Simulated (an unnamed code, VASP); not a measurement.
LiCl: VASP beside the unnamed code

```
Li Cl
1.0
     0.00000    2.53355    2.53355
     2.53355    0.00000    2.53355
     2.53355    2.53355    0.00000
Li Cl
1 1
Cartesian
  0.0000 0.0000 0.0000
  2.5335 2.5335 2.5335
```

Alike in both runs: task single point; functional revPBE; k mesh 8 × 8 × 8; occupations gaussian, width 0.02 eV; no spin polarisation.

|  | VASP | unnamed code |
| --- | --- | --- |
| version | VASP 6.6.1 | unnamed code |
| potentials or method | VASP PAW PBE potentials, release 64 (Li_sv, Cl) | scalar-relativistic, plane waves, PAW |
| plane-wave cutoff (eV) | 750 | 500 |
| valence electrons in the cell | 10 | 10 |

VASP gave:

| Quantity | Value |
| --- | --- |
| gap on the k mesh at the Fermi level (eV) | 6.75 |
| pressure (GPa) | 3.4 |

Problem. Which values does the unnamed code return?

Solution. gap on the k mesh at the Fermi level (eV): 6.74; pressure (GPa): 3.6.

VASP's potentials were made for PBE, not for revPBE.

How long it took:

- unnamed code: 3.3 s of wall time on 1 thread (processor not recorded), started by `dft run input.yaml --threads 1 --pin off --max-ram 1331MiB --backend cpu --events-out ev --progress --plain --runs-dir out`.

Each run was timed once on a host shared with other jobs, which can slow it. A time includes anything else that the run computed. The unnamed code was a development build.
